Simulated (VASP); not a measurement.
Set up this calculation in VASP 6.6.1, as the native input.

| Property | Result |
| --- | --- |
| Task | single point |
| Functional | r2SCAN |
| Potentials or basis | VASP PAW PBE potentials, release 64 (Ba_sv, Te) |
| Cutoff | 520 eV |
| k mesh | 6 × 6 × 6 |
| Occupations | fermi-dirac, width 0.02 eV |
| Spin | no spin polarisation |
| Dipole correction | no |
| Further INCAR settings | ALGO = Normal; EDIFF = 1e-07; NBANDS = 15 |

Crystal: BaTe.

```xyz
2
Lattice="0.0000 3.5324 3.5324 3.5324 0.0000 3.5324 3.5324 3.5324 0.0000" Properties=species:S:1:pos:R:3 pbc="T T T"
Ba    0.0000    0.0000    0.0000
Te    3.5324    3.5324    3.5324
```

One way to write it, as run:

POSCAR

```
BaTe
1.0
    0.0000000000      3.5323793482      3.5323793482
    3.5323793482      0.0000000000      3.5323793482
    3.5323793482      3.5323793482      0.0000000000
Ba Te
1 1
Direct
    0.0000000000      0.0000000000      0.0000000000
    0.5000000000      0.5000000000      0.5000000000
```

INCAR.step1

```
  PREC = Accurate
  ENCUT = 520
  ISMEAR = -1
  SIGMA = 0.02
  LREAL = False
  LASPH = True
  NELM = 100
  NBANDS = 15
  GGA = PE
  ALGO = Normal
  EDIFF = 1E-4
  LWAVE = True
  LCHARG = False
```

INCAR.step2

```
  PREC = Accurate
  ENCUT = 520
  EDIFF = 1E-7
  ISMEAR = -1
  SIGMA = 0.02
  LREAL = False
  LASPH = True
  NELM = 100
  ALGO = Normal
  ISIF = 2
  LWAVE = False
  LCHARG = True
  METAGGA = R2SCAN
  LMIXTAU = True
  LELF = True
  LVHAR = True
  NBANDS = 15
  ISTART = 1
```

KPOINTS

```
regular mesh
0
Gamma
  6 6 6
```

Potentials or basis: VASP PAW PBE potentials, release 64 (Ba_sv, Te).

The run is started by

```bash
$ cat potpaw_PBE.64/Ba_sv/POTCAR potpaw_PBE.64/Te/POTCAR > POTCAR
$ cp INCAR.step1 INCAR
$ mpirun -np 1 vasp_std > vasp.out
$ cp INCAR.step2 INCAR
$ mpirun -np 1 vasp_std > vasp.out
```

Results of the run:

```json
{
 "Pressure": "0.3 GPa",
 "Band gap on the k mesh": "1.93 eV (least direct gap 2.32 eV)"
}
```

Caveat: the PAW data sets were made with another functional, which shifts forces and pressure a little; spin-orbit coupling is left out, which moves the levels of the heavy elements.

It took 110 s on 1 thread of Intel(R) Xeon(R) Platinum 8275CL CPU @ 3.00GHz (Skylake/Cascade Lake) (shared host), peak memory 0.26 GiB.
